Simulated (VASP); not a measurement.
Write the native input for VASP 6.6.1 that does the following.

| Quantity | Value |
| --- | --- |
| Task | single point |
| Functional | PBEsol |
| Potentials or basis | VASP PAW PBE potentials, release 64 (H) |
| Cutoff | 520 eV |
| k mesh | 1 × 1 × 1 |
| Occupations | gaussian, width 0.005 eV |
| Spin | collinear spin |
| Starting moments | [1.0] μB |
| Dipole correction | no |
| Further INCAR settings | ALGO = Normal; EDIFF = 1e-06; NBANDS = 10; ISYM = 0 |

The structure of H lies in POSCAR:

```
H
1.0
   15.0000000000      0.0000000000      0.0000000000
    0.0000000000     15.5000000000      0.0000000000
    0.0000000000      0.0000000000     16.0000000000
H
1
Direct
    0.5000000000      0.5000000000      0.5000000000
```

These files were run (other wordings do the same):

INCAR

```
SYSTEM = H
ALGO = Normal
EDIFF = 1E-6
ENCUT = 520
GGA = PS
ISIF = 2
ISMEAR = 0
ISPIN = 2
ISYM = 0
LASPH = .True.
LCHARG = .True.
LELF = .True.
LORBIT = 11
LREAL = .False.
LVHAR = .True.
LWAVE = .False.
MAGMOM = 1
NBANDS = 10
NELM = 150
PREC = Accurate
SIGMA = 0.005
```

KPOINTS

```
k-points
0
Gamma
  1 1 1
  0 0 0
```

Potentials or basis: VASP PAW PBE potentials, release 64 (H).

Launch:

```console
$ cat potpaw_PBE.64/H/POTCAR > POTCAR
$ mpirun -np 1 vasp_gam > vasp.out
```

It gave:

| Property | Result |
| --- | --- |
| Gap between the frontier levels | 7.29 eV |
| Net moment | 1.00 μB per cell |
| Site moments | H +0.37 μB |
| Valence electrons inside the program's atomic spheres | H 0.37 |

It took 19 min on 1 thread of Intel Xeon 8259CL (shared host), peak memory 3.4 GiB.
